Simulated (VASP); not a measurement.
# CeCr2Ga2C (P4/mmm) in VASP: single point with PBE

Aim: the single point of CeCr2Ga2C with PBE.

Program: VASP 6.6.1. These are calculated values, not measurements. Logs are shortened: lines on timing, memory, paths and dates and some standing lists are left out, and cuts for length are marked.

### Step 1. The cell of the first run

The structure is tetragonal, space group P4/mmm (No. 123). Conventional cell: a = 4.087 Å, b = 4.087 Å, c = 5.384 Å, α = 90.00°, β = 90.00°, γ = 90.00°. Within 3.5 Å of Ce (site symmetry 4/mmm) lie 2 C at 2.69 Å and 8 Ga at 3.13 Å and 8 Cr at 3.38 Å. Ga (site symmetry 4mm) has 2 Ga at 2.41 to 2.97 Å and 4 Cr at 2.53 Å and 4 Ce at 3.13 Å and 4 C at 3.25 Å within 3.3 Å. Within 2.7 Å of Cr (site symmetry mmm) lie 2 C at 2.04 Å and 4 Ga at 2.53 Å. C (site symmetry 4/mmm) has 4 Cr at 2.04 Å and 2 Ce at 2.69 Å within 2.7 Å.

### Step 2. Single point, PBE

POSCAR reads:

```
CeCr2Ga2C
1.0
    4.0874050000      0.0000000000      0.0000000000
    0.0000000000      4.0874050000      0.0000000000
    0.0000000000      0.0000000000      5.3836850000
Ce Ga Cr C
1 2 2 1
Direct
    0.0000000000      0.0000000000      0.0000000000
    0.5000000000      0.5000000000      0.2240000000
    0.5000000000      0.5000000000      0.7760000000
    0.0000000000      0.5000000000      0.5000000000
    0.5000000000      0.0000000000      0.5000000000
    0.0000000000      0.0000000000      0.5000000000
```

INCAR.step1 reads:

```
ALGO = Normal ; EDIFF = 1E-6
ENCUT = 520 ; GGA = PE
GGA_COMPAT = F ; ISIF = 2
ISMEAR = 1 ; LASPH = T
LCHARG = T ; LMAXMIX = 6
LORBIT = 11 ; LREAL = F
LWAVE = F ; NBANDS = 42
NEDOS = 2001 ; NELM = 200
PREC = Accurate ; SIGMA = 0.1634
```

KPOINTS.step1 reads:

```
k-points
0
Gamma
  5 5 4
```

INCAR.step2 reads:

```
ALGO = Normal ; EDIFF = 1E-6
ENCUT = 520 ; GGA = PE
GGA_COMPAT = F ; ICHARG = 11
ISIF = 2 ; ISMEAR = -5
LASPH = T ; LCHARG = F
LMAXMIX = 6 ; LORBIT = 10
LREAL = F ; LWAVE = F
NBANDS = 42 ; NEDOS = 2001
NELM = 200 ; PREC = Accurate
SIGMA = 0.1634
```

KPOINTS.step2 reads:

```
k-points
0
Gamma
  8 8 6
```

Potentials or basis: VASP PAW PBE potentials, release 64 (Ce, Ga_d, Cr_pv, C).

Launch:

```sh
$ cat potpaw_PBE.64/Ce/POTCAR potpaw_PBE.64/Ga_d/POTCAR potpaw_PBE.64/Cr_pv/POTCAR potpaw_PBE.64/C/POTCAR > POTCAR
$ cp INCAR.step1 INCAR
$ cp KPOINTS.step1 KPOINTS
$ mpirun -np 1 vasp_std > vasp.out
$ cp INCAR.step2 INCAR
$ cp KPOINTS.step2 KPOINTS
$ mpirun -np 1 vasp_std > vasp.out
```

OUTCAR:

```text
EDIFF = 1E-6
   ENCUT = 520
   GGA = PE
   ICHARG = 11
   ISIF = 2
   ISMEAR = -5
   LASPH = T
   LORBIT = 10
   LREAL = F
   NELM = 200
   PREC = Accurate

 ion  position               nearest neighbor table
   1  0.000  0.000  0.000-
   2  0.500  0.500  0.224-   3 2.41   4 2.53   5 2.53   5 2.53   4 2.53
   3  0.500  0.500  0.776-   2 2.41   4 2.53   5 2.53   5 2.53   4 2.53
   4  0.000  0.500  0.500-   6 2.04   6 2.04   2 2.53   3 2.53   2 2.53   3 2.53   5 2.89   5 2.89
                             5 2.89   5 2.89
   5  0.500  0.000  0.500-   6 2.04   6 2.04   2 2.53   2 2.53   3 2.53   3 2.53   4 2.89   4 2.89
                             4 2.89   4 2.89
   6  0.000  0.000  0.500-   4 2.04   5 2.04   4 2.04   5 2.04

  LATTYP: Found a simple tetragonal cell.
 ALAT       =     4.0874050000
 C/A-ratio  =     1.3171400926

  Lattice vectors:

 A1 = (   4.0874050000,   0.0000000000,   0.0000000000)
 A2 = (   0.0000000000,   4.0874050000,   0.0000000000)
 A3 = (   0.0000000000,   0.0000000000,   5.3836850000)

Analysis of symmetry for initial positions (statically):
=====================================================================
 Subroutine PRICEL returns:
 Original cell was already a primitive cell.

 Routine SETGRP: Setting up the symmetry group for a
 simple tetragonal supercell.

 Subroutine GETGRP returns: Found 16 space group operations
 (whereof 16 operations were pure point group operations)
 out of a pool of 16 trial point group operations.

The static configuration has the point symmetry D_4h.

Analysis of symmetry for dynamics (positions and initial velocities):
=====================================================================
 Subroutine PRICEL returns:
 Original cell was already a primitive cell.

 Routine SETGRP: Setting up the symmetry group for a
 simple tetragonal supercell.

 Subroutine GETGRP returns: Found 16 space group operations
 (whereof 16 operations were pure point group operations)
 out of a pool of 16 trial point group operations.

The dynamic configuration has the point symmetry D_4h.

 Subroutine INISYM returns: Found 16 space group operations
 (whereof 16 operations are pure point group operations),
 and found     1 'primitive' translations

----------------------------------------------------------------------------------------

                                     Primitive cell

  volume of cell :      89.9446

  direct lattice vectors                    reciprocal lattice vectors
     4.087405000  0.000000000  0.000000000     0.244654004  0.000000000  0.000000000
     0.000000000  4.087405000  0.000000000     0.000000000  0.244654004  0.000000000
     0.000000000  0.000000000  5.383685000     0.000000000  0.000000000  0.185746380

  length of vectors
     4.087405000  4.087405000  5.383685000     0.244654004  0.244654004  0.185746380

  position of ions in fractional coordinates (direct lattice)
     0.000000000  0.000000000  0.000000000
     0.500000000  0.500000000  0.224000000
     0.500000000  0.500000000  0.776000000
     0.000000000  0.500000000  0.500000000
     0.500000000  0.000000000  0.500000000
     0.000000000  0.000000000  0.500000000

  ion indices of the primitive-cell ions
   primitive index   ion index
                 1           1
                 2           2
                 3           3
                 4           4
                 5           5
                 6           6

----------------------------------------------------------------------------------------

 KPOINTS: k-points

Automatic generation of k-mesh.
 Grid dimensions read from file:
 generate k-points for:    8    8    6

 Generating k-lattice:

  Cartesian coordinates                     Fractional coordinates (reciprocal lattice)
     0.030581751  0.000000000  0.000000000     0.125000000  0.000000000  0.000000000
     0.000000000  0.030581751  0.000000000     0.000000000  0.125000000  0.000000000
     0.000000000  0.000000000  0.030957730     0.000000000  0.000000000  0.166666667

  Length of vectors
     0.030581751  0.030581751  0.030957730

  Shift w.r.t. Gamma in fractional coordinates (k-lattice)
     0.000000000  0.000000000  0.000000000

 TETIRR: Found    576 inequivalent tetrahedra from     2304

 Subroutine IBZKPT returns following result:
 ===========================================

 Found     60 irreducible k-points:

 Following reciprocal coordinates:
            Coordinates               Weight
  0.000000  0.000000  0.000000      1.000000
  0.125000  0.000000  0.000000      4.000000
  0.250000  0.000000  0.000000      4.000000
  0.375000  0.000000  0.000000      4.000000
  0.500000  0.000000  0.000000      2.000000
  0.125000  0.125000  0.000000      4.000000
[... 16 lines left out ...]
  0.375000  0.125000  0.166667     16.000000
  0.500000  0.125000  0.166667      8.000000
 [... further k-points ...]
   k-points           NKPTS =     60   k-points in BZ     NKDIM =     60   number of bands    NBANDS=     42
   number of dos      NEDOS =   2001   number of ions     NIONS =      6
   total plane-waves  NPLWV =  36000
   dimension x,y,z NGX =    30 NGY =   30 NGZ =   40
   dimension x,y,z NGXF=    60 NGYF=   60 NGZF=   80
   ions per type =               1   2   2   1
   NGX,Y,Z   is equivalent  to a cutoff of  12.20, 12.20, 12.35 a.u.
   NGXF,Y,Z  is equivalent  to a cutoff of  24.40, 24.40, 24.70 a.u.
 SYSTEM =  unknown system
   PREC   = accura    normal or accurate (medium, high low for compatibility)
   ISTART =      0    job   : 0-new  1-cont  2-samecut
   ICHARG =     11    charge: 1-file 2-atom 10-const
   ISPIN  =      1    spin polarized calculation?
   LNONCOLLINEAR =      F non collinear calculations
   LSORBIT =      F    spin-orbit coupling
   LASPH  =      T    aspherical Exc in radial PAW
   ENCUT  =  520.0 eV  38.22 Ry    6.18 a.u.   7.60  7.60 10.01*2*pi/ulx,y,z
   NELM   =    200;   NELMIN=  2; NELMDL=  0     # of ELM steps
   EDIFF  = 0.1E-05   stopping-criterion for ELM
   LREAL  =      F    real-space projection
   EDIFFG = 0.1E-04   stopping-criterion for IOM
   NSW    =      0    number of steps for IOM
   IBRION =     -1    ionic relax: 0-MD 1-quasi-New 2-CG
   NFREE  =      0    steps in history (QN), initial steepest desc. (CG)
   ISIF   =      2    stress and relaxation
   ISYM   =      2    0-nonsym 1-usesym 2-fastsym
   POTIM  = 0.5000    time-step for ionic-motion
   TEBEG  =    0.0;   TEEND  =   0.0 temperature during run
   PSTRESS=    0.0 pullay stress
   NELECT =      66.0000    total number of electrons
   NUPDOWN=      -1.0000    fix difference up-down
   EMIN   =  10.00;   EMAX   =-10.00  energy-range for DOS
   EFERMI =   0.00;   METHOD = LEGACY
   ISMEAR =    -5;   SIGMA  =   0.16  broadening in eV -4-tet -1-fermi 0-gaus
   EFERMI_NEDOS =   21; number of points for ismear=-14 and -15
   IALGO  =     38    algorithm
   IMIX   =      4    mixing-type and parameters
     AMIX     =   0.40;   BMIX     =  1.00
     AMIX_MAG =   1.60;   BMIX_MAG =  1.00
  volume/ion in A,a.u.               =      14.99       101.16
  Fermi-wavevector in a.u.,A,eV,Ry     =   1.476605  2.790380 29.665650  2.180364
  Thomas-Fermi vector in A             =   2.591112
   LORBIT       =     10    0 simple, 1 ext, 2 COOP (PROOUT), +10 PAW based schemes
   GGA     = PE    functional components
   LHFCALC =     F    Hartree Fock is set to
   AEXX    =    0.0000 exact exchange contribution
   IVDW    =     0    specifies the selected vdW correction
   LEPSILON=     F    determine dielectric tensor
   LRPA    =     F    only Hartree local field effects (RPA)
 non-spin polarized calculation
 Fermi weights with tetrahedron method with Bloechl corrections
  energy-cutoff  :      520.00
  volume of cell :       89.94
 maximum number of plane-waves:      2447

 number of electron      65.9999999 magnetization

 Free energy of the ion-electron system (eV)
  ---------------------------------------------------
  ext. energy  EPLUGINS =         0.00000000
  ---------------------------------------------------
  free energy    TOTEN  =       -41.65028673 eV

  energy without entropy =      -41.65028673  energy(sigma->0) =      -41.65028673

 E-fermi :   8.1802     XC(G=0): -12.1157

 val. band max:        8.2435616340   @ k =   0.0000   0.0000   0.1667
 cond. band min:       8.1658996231   @ k =   0.0000   0.0000   0.5000
 fundamental gap:     -0.0776620109
 Fermi energy:         8.1802431068

 k-point     1 :       0.0000    0.0000    0.0000
  band No.  band energies     occupation
      1     -34.8513      2.00000
      2     -34.8513      2.00000
      3     -34.6810      2.00000
      4     -34.6504      2.00000
      5     -34.5862      2.00000
      6     -34.5862      2.00000
[... 34 lines left out ...]
     41       8.9744      0.00000
     42       9.8266      0.00000

 k-point     2 :       0.1250    0.0000    0.0000
  band No.  band energies     occupation
      1     -34.8493      2.00000
      2     -34.8489      2.00000
      3     -34.6798      2.00000
      4     -34.6515      2.00000
      5     -34.5892      2.00000
      6     -34.5886      2.00000
[... 34 lines left out ...]
     41       8.9884      0.00000
     42       9.8893      0.00000

 k-point     3 :       0.2500    0.0000    0.0000
  band No.  band energies     occupation
      1     -34.8440      2.00000
      2     -34.8429      2.00000
      3     -34.6763      2.00000
      4     -34.6547      2.00000
      5     -34.5965      2.00000
      6     -34.5948      2.00000
[... 34 lines left out ...]
     41       8.9451      0.00000
     42       9.4632      0.00000

 k-point     4 :       0.3750    0.0000    0.0000
  band No.  band energies     occupation
      1     -34.8383      2.00000
      2     -34.8365      2.00000
      3     -34.6712      2.00000
      4     -34.6595      2.00000
      5     -34.6042      2.00000
      6     -34.6012      2.00000
[... 844 lines left out ...]
     41       9.1556      0.00000
     42       9.2267      0.00000

 k-point    23 :       0.3750    0.1250    0.1667
  band No.  band energies     occupation
      1     -34.8688      2.00000
      2     -34.8053      2.00000
      3     -34.6707      2.00000
      4     -34.6599      2.00000
      5     -34.6318      2.00000
      6     -34.5747      2.00000
[... 34 lines left out ...]
     41       9.0374      0.00000
     42       9.2995      0.00000

 k-point    24 :       0.5000    0.1250    0.1667
  band No.  band energies     occupation
      1     -34.8692      2.00000
      2     -34.8004      2.00000
      3     -34.6653      2.00000
      4     -34.6653      2.00000
      5     -34.6367      2.00000
      6     -34.5750      2.00000
[... 34 lines left out ...]
     41       9.1024      0.00000
     42       9.1770      0.00000

 [... further k-points ...]
[... 5 lines left out ...]
  --------------------------------------------------------------------------------------
  -------------------------------------------------------------------------------------
  Total       -3.0210620     -3.0210620      3.8974795      0.0000000     -0.0000000      0.0000000
  in kB      -53.8139958    -53.8139958     69.4255681      0.0000000     -0.0000000      0.0000000
  external PRESSURE =     -12.7341412 kB  Pullay stress =       0.0000000 kB

 VOLUME and BASIS-vectors are now :
 -----------------------------------------------------------------------------
  energy-cutoff  :      520.00
  volume of cell :       89.94
      direct lattice vectors                 reciprocal lattice vectors
     4.087405000  0.000000000  0.000000000     0.244654004  0.000000000  0.000000000
     0.000000000  4.087405000  0.000000000     0.000000000  0.244654004  0.000000000
     0.000000000  0.000000000  5.383685000     0.000000000  0.000000000  0.185746380

 POSITION                                       TOTAL-FORCE (eV/Angst)
 -----------------------------------------------------------------------------------
      0.00000      0.00000      0.00000         0.000000      0.000000      0.000000
      2.04370      2.04370      1.20595         0.000000     -0.000000      0.368067
      2.04370      2.04370      4.17774        -0.000000      0.000000     -0.368067
      0.00000      2.04370      2.69184         0.000000      0.000000      0.000000
      2.04370      0.00000      2.69184         0.000000      0.000000      0.000000
      0.00000      0.00000      2.69184         0.000000      0.000000      0.000000
 -----------------------------------------------------------------------------------
    total drift:                                0.000000      0.000000      0.000000

  FREE ENERGIE OF THE ION-ELECTRON SYSTEM (eV)
  ---------------------------------------------------
  free  energy   TOTEN  =       -41.6502867320 eV

  energy  without entropy=      -41.6502867320  energy(sigma->0) =      -41.65028673

 total charge

# of ion       s       p       d       f       tot
--------------------------------------------------
    1        2.028   5.726   0.899   0.983   9.635
    2        0.944   0.938   9.978   0.000  11.860
    3        0.944   0.938   9.978   0.000  11.860
    4        0.332   6.343   4.217   0.000  10.892
    5        0.332   6.343   4.217   0.000  10.892
    6        0.896   1.425   0.000   0.000   2.320
--------------------------------------------------
tot          5.475  21.713  29.289   0.983  57.460
```

Run time: 7.3 min. Hardware: 1 thread of Intel Xeon (Emerald Rapids), shared host; peak memory 0.36 GiB.

What came out:

```yaml
Valence_electrons_inside_the_program's_atomic_spheres: Ce 9.63; Ga 11.86; Cr 10.89; C 2.32
```

Caveat: spin-orbit coupling is left out, which moves the levels of the heavy elements; the run has no spin polarisation; semilocal functionals describe open f shells poorly, which spoils levels, moments and volumes. Spin polarisation is off, so any magnetic state and its effect on volume and gap are missing.
